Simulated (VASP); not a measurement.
# AgRh (P-6m2) in VASP: single point with LDA

Aim: the single point of AgRh with LDA.

Everything below comes from runs of VASP 6.6.1. Logs are shortened: lines on timing, memory, paths and dates and some standing lists are left out, and cuts for length are marked.

## 1. The cell of the first run

It takes space group P-6m2 (No. 187, hexagonal). The conventional cell has a = 2.778 Å, b = 2.778 Å, c = 4.809 Å, α = 90.00°, β = 90.00°, γ = 120.00°. Within 3.7 Å of Ag (site symmetry -6m2) lie 6 Ag at 2.78 Å and 6 Rh at 2.89 Å. Rh (site symmetry -6m2) has 6 Rh at 2.78 Å and 6 Ag at 2.89 Å within 3.7 Å.

## 2. Single point, LDA

Contents of INCAR:

```
PREC = Accurate ; ENCUT = 500
EDIFF = 1E-6 ; ISMEAR = 1
SIGMA = 0.1 ; LREAL = F
LASPH = T ; NELM = 120
ALGO = Normal ; ISIF = 2
LWAVE = F ; LCHARG = F
GGA = CA ; NBANDS = 20
GGA_COMPAT = F
```

Contents of KPOINTS:

```
regular mesh
0
Gamma
  14 14 7
```

Contents of POSCAR:

```
AgRh
1.0
    2.7775880000      0.0000000000      0.0000000000
   -1.3887940000      2.4054620000      0.0000000000
    0.0000000000      0.0000000000      4.8086020000
Ag Rh
1 1
Direct
    0.0000000000      0.0000000000      0.5000000000
    0.6666666667      0.3333333333      0.0000000000
```

Potentials or basis: VASP PAW LDA potentials, release 64 (Ag, Rh_pv).

Command:

```bash
cat potpaw_LDA.64/Ag/POTCAR potpaw_LDA.64/Rh_pv/POTCAR > POTCAR
mpirun -np 1 vasp_std > vasp.out
```

OUTCAR:

```text
PREC = Accurate
   ENCUT = 500
   EDIFF = 1E-6
   ISMEAR = 1
   LREAL = F
   LASPH = T
   NELM = 120
   ISIF = 2
   GGA = CA

 ion  position               nearest neighbor table
   1  0.000  0.000  0.500-   2 2.89   2 2.89   2 2.89   2 2.89   2 2.89   2 2.89
   2  0.667  0.333  0.000-   1 2.89   1 2.89   1 2.89   1 2.89   1 2.89   1 2.89

  LATTYP: Found a hexagonal cell.
 ALAT       =     2.7775880000
 C/A-ratio  =     1.7312149966

  Lattice vectors:

 A1 = (   2.7775880000,   0.0000000000,   0.0000000000)
 A2 = (  -1.3887940000,   2.4054620000,   0.0000000000)
 A3 = (   0.0000000000,   0.0000000000,   4.8086020000)

Analysis of symmetry for initial positions (statically):
=====================================================================
 Subroutine PRICEL returns:
 Original cell was already a primitive cell.

 Routine SETGRP: Setting up the symmetry group for a
 hexagonal supercell.

 Subroutine GETGRP returns: Found 12 space group operations
 (whereof 12 operations were pure point group operations)
 out of a pool of 24 trial point group operations.

The static configuration has the point symmetry D_3h.

Analysis of symmetry for dynamics (positions and initial velocities):
=====================================================================
 Subroutine PRICEL returns:
 Original cell was already a primitive cell.

 Routine SETGRP: Setting up the symmetry group for a
 hexagonal supercell.

 Subroutine GETGRP returns: Found 12 space group operations
 (whereof 12 operations were pure point group operations)
 out of a pool of 24 trial point group operations.

The dynamic configuration has the point symmetry D_3h.

 Subroutine INISYM returns: Found 12 space group operations
 (whereof 12 operations are pure point group operations),
 and found     1 'primitive' translations

----------------------------------------------------------------------------------------

                                     Primitive cell

  volume of cell :      32.1281

  direct lattice vectors                    reciprocal lattice vectors
     2.777588000  0.000000000  0.000000000     0.360024597  0.207860278  0.000000000
    -1.388794000  2.405462000  0.000000000     0.000000000  0.415720556  0.000000000
     0.000000000  0.000000000  4.808602000     0.000000000  0.000000000  0.207960651

  length of vectors
     2.777588000  2.777588200  4.808602000     0.415720586  0.415720556  0.207960651

  position of ions in fractional coordinates (direct lattice)
     0.000000000  0.000000000  0.500000000
     0.666666667  0.333333333  0.000000000

  ion indices of the primitive-cell ions
   primitive index   ion index
                 1           1
                 2           2

----------------------------------------------------------------------------------------

 KPOINTS: regular mesh

Automatic generation of k-mesh.
 Grid dimensions read from file:
 generate k-points for:   14   14    7

 Generating k-lattice:

  Cartesian coordinates                     Fractional coordinates (reciprocal lattice)
     0.025716043  0.014847163  0.000000000     0.071428571  0.000000000  0.000000000
     0.000000000  0.029694325  0.000000000     0.000000000  0.071428571  0.000000000
     0.000000000  0.000000000  0.029708664     0.000000000  0.000000000  0.142857143

  Length of vectors
     0.029694328  0.029694325  0.029708664

  Shift w.r.t. Gamma in fractional coordinates (k-lattice)
     0.000000000  0.000000000  0.000000000

 Subroutine IBZKPT returns following result:
 ===========================================

 Found     96 irreducible k-points:

 Following reciprocal coordinates:
            Coordinates               Weight
  0.000000  0.000000  0.000000      1.000000
  0.071429  0.000000  0.000000      6.000000
  0.142857  0.000000  0.000000      6.000000
  0.214286  0.000000  0.000000      6.000000
  0.285714  0.000000  0.000000      6.000000
  0.357143  0.000000  0.000000      6.000000
[... 16 lines left out ...]
  0.285714  0.285714  0.000000      6.000000
  0.357143  0.285714  0.000000      6.000000
 [... further k-points ...]
   k-points           NKPTS =     96   k-points in BZ     NKDIM =     96   number of bands    NBANDS=     20
   number of dos      NEDOS =    301   number of ions     NIONS =      2
   total plane-waves  NPLWV =  14400
   dimension x,y,z NGX =    20 NGY =   20 NGZ =   36
   dimension x,y,z NGXF=    40 NGYF=   40 NGZF=   72
   ions per type =               1   1
   NGX,Y,Z   is equivalent  to a cutoff of  11.97, 11.97, 12.45 a.u.
   NGXF,Y,Z  is equivalent  to a cutoff of  23.94, 23.94, 24.89 a.u.
 SYSTEM =  unknown system
   PREC   = accura    normal or accurate (medium, high low for compatibility)
   ISTART =      0    job   : 0-new  1-cont  2-samecut
   ICHARG =      2    charge: 1-file 2-atom 10-const
   ISPIN  =      1    spin polarized calculation?
   LNONCOLLINEAR =      F non collinear calculations
   LSORBIT =      F    spin-orbit coupling
   LASPH  =      T    aspherical Exc in radial PAW
   ENCUT  =  500.0 eV  36.75 Ry    6.06 a.u.   5.06  5.06  8.77*2*pi/ulx,y,z
   NELM   =    120;   NELMIN=  2; NELMDL= -5     # of ELM steps
   EDIFF  = 0.1E-05   stopping-criterion for ELM
   LREAL  =      F    real-space projection
   EDIFFG = 0.1E-04   stopping-criterion for IOM
   NSW    =      0    number of steps for IOM
   IBRION =     -1    ionic relax: 0-MD 1-quasi-New 2-CG
   NFREE  =      0    steps in history (QN), initial steepest desc. (CG)
   ISIF   =      2    stress and relaxation
   ISYM   =      2    0-nonsym 1-usesym 2-fastsym
   POTIM  = 0.5000    time-step for ionic-motion
   TEBEG  =    0.0;   TEEND  =   0.0 temperature during run
   PSTRESS=    0.0 pullay stress
   NELECT =      26.0000    total number of electrons
   NUPDOWN=      -1.0000    fix difference up-down
   EMIN   =  10.00;   EMAX   =-10.00  energy-range for DOS
   EFERMI =   0.00;   METHOD = LEGACY
   ISMEAR =     1;   SIGMA  =   0.10  broadening in eV -4-tet -1-fermi 0-gaus
   EFERMI_NEDOS =   21; number of points for ismear=-14 and -15
   IALGO  =     38    algorithm
   IMIX   =      4    mixing-type and parameters
     AMIX     =   0.40;   BMIX     =  1.00
     AMIX_MAG =   1.60;   BMIX_MAG =  1.00
  volume/ion in A,a.u.               =      16.06       108.41
  Fermi-wavevector in a.u.,A,eV,Ry     =   1.525589  2.882945 31.666498  2.327422
  Thomas-Fermi vector in A             =   2.633739
   LORBIT       =      0    0 simple, 1 ext, 2 COOP (PROOUT), +10 PAW based schemes
   GGA     = CA    functional components
   LHFCALC =     F    Hartree Fock is set to
   AEXX    =    0.0000 exact exchange contribution
   IVDW    =     0    specifies the selected vdW correction
   LEPSILON=     F    determine dielectric tensor
   LRPA    =     F    only Hartree local field effects (RPA)
 non-spin polarized calculation
 Methfessel and Paxton  Order N= 1 SIGMA  =   0.10
  energy-cutoff  :      500.00
  volume of cell :       32.13
 maximum number of plane-waves:       833
   NGX = 11   NGY = 11   NGZ = 17

 number of electron      25.9999993 magnetization

 Free energy of the ion-electron system (eV)
  ---------------------------------------------------
  ext. energy  EPLUGINS =         0.00000000
  ---------------------------------------------------
  free energy    TOTEN  =       -11.76655002 eV

  energy without entropy =      -11.76574914  energy(sigma->0) =      -11.76628306

 E-fermi :   8.5915     XC(G=0): -13.1453

 val. band max:        8.5909042266   @ k =   0.3571   0.0000   0.4286
 cond. band min:       8.5946704571   @ k =   0.0714   0.0714   0.4286
 fundamental gap:      0.0037662305
 Fermi energy:         8.5915216809

 k-point     1 :       0.0000    0.0000    0.0000
  band No.  band energies     occupation
      1     -36.8527      2.00000
      2     -36.8527      2.00000
      3     -36.8509      2.00000
      4       1.3527      2.00000
      5       2.8400      2.00000
      6       4.3359      2.00000
[... 12 lines left out ...]
     19      27.3510      0.00000
     20      29.7060      0.00000

 k-point     2 :       0.0714    0.0000    0.0000
  band No.  band energies     occupation
      1     -36.8732      2.00000
      2     -36.8576      2.00000
      3     -36.8482      2.00000
      4       1.5145      2.00000
      5       2.9377      2.00000
      6       4.2698      2.00000
[... 12 lines left out ...]
     19      27.0870      0.00000
     20      28.6307      0.00000

 k-point     3 :       0.1429    0.0000    0.0000
  band No.  band energies     occupation
      1     -36.9304      2.00000
      2     -36.8714      2.00000
      3     -36.8406      2.00000
      4       1.9728      2.00000
      5       3.1838      2.00000
      6       4.1355      2.00000
[... 12 lines left out ...]
     19      26.6057      0.00000
     20      26.9210      0.00000

 k-point     4 :       0.2143    0.0000    0.0000
  band No.  band energies     occupation
      1     -37.0124      2.00000
      2     -36.8913      2.00000
      3     -36.8296      2.00000
      4       2.5936      2.00000
      5       3.4066      2.00000
      6       4.1714      2.00000
[... 12 lines left out ...]
     19      26.2385      0.00000
     20      26.8824      0.00000

 k-point     5 :       0.2857    0.0000    0.0000
  band No.  band energies     occupation
      1     -37.1026      2.00000
      2     -36.9134      2.00000
      3     -36.8173      2.00000
      4       2.9083      2.00000
      5       3.6177      2.00000
      6       3.9943      2.00000
[... 12 lines left out ...]
     19      24.5547      0.00000
     20      26.0535      0.00000
[... 353 lines left out ...]
      6       4.2307      2.00000
[... 12 lines left out ...]
     19      22.8663      0.00000
     20      22.9911      0.00000

 k-point    22 :       0.3571    0.2143    0.0000
  band No.  band energies     occupation
      1     -37.2022      2.00000
      2     -37.0473      2.00000
      3     -36.7917      2.00000
      4       3.3999      2.00000
      5       3.5170      2.00000
      6       4.3041      2.00000
[... 12 lines left out ...]
     19      21.0355      0.00000
     20      21.5949      0.00000

 k-point    23 :       0.2857    0.2857    0.0000
  band No.  band energies     occupation
      1     -37.1795      2.00000
      2     -37.0760      2.00000
      3     -36.7911      2.00000
      4       3.5822      2.00000
      5       3.7210      2.00000
      6       4.3001      2.00000
[... 12 lines left out ...]
     19      22.1604      0.00000
     20      22.2411      0.00000

 k-point    24 :       0.3571    0.2857    0.0000
  band No.  band energies     occupation
      1     -37.1661      2.00000
      2     -37.1049      2.00000
      3     -36.7894      2.00000
      4       3.5908      2.00000
      5       3.8162      2.00000
      6       4.2546      2.00000
[... 12 lines left out ...]
     19      20.9321      0.00000
     20      21.1573      0.00000

 [... further k-points ...]
[... 5 lines left out ...]
  --------------------------------------------------------------------------------------
  -------------------------------------------------------------------------------------
  Total       -3.1158499     -3.1158505     -2.9956300      0.0000000      0.0000000      0.0000000
  in kB     -155.3824428   -155.3824726   -149.3872695      0.0000000      0.0000000      0.0000000
  external PRESSURE =    -153.3840616 kB  Pullay stress =       0.0000000 kB

 VOLUME and BASIS-vectors are now :
 -----------------------------------------------------------------------------
  energy-cutoff  :      500.00
  volume of cell :       32.13
      direct lattice vectors                 reciprocal lattice vectors
     2.777588000  0.000000000  0.000000000     0.360024597  0.207860278  0.000000000
    -1.388794000  2.405462000  0.000000000     0.000000000  0.415720556  0.000000000
     0.000000000  0.000000000  4.808602000     0.000000000  0.000000000  0.207960651

 POSITION                                       TOTAL-FORCE (eV/Angst)
 -----------------------------------------------------------------------------------
      0.00000      0.00000      2.40430         0.000000      0.000000      0.000000
      1.38879      0.80182      0.00000        -0.000000     -0.000000      0.000000
 -----------------------------------------------------------------------------------
    total drift:                               -0.000000      0.000000      0.000000

  FREE ENERGIE OF THE ION-ELECTRON SYSTEM (eV)
  ---------------------------------------------------
  free  energy   TOTEN  =       -11.7665500193 eV

  energy  without entropy=      -11.7657491369  energy(sigma->0) =      -11.76628306
```

It took 46 s on 1 thread of Intel Xeon 8481C, shared host; peak memory 0.17 GiB.

What came out:

```yaml
Free_energy: -11.7666 eV
Pressure: -15.3 GPa
Band_gap_on_the_k_mesh: zero (bands 13 and 14 overlap by 1.32 eV)
```

Caveat: the cell stands under tension.
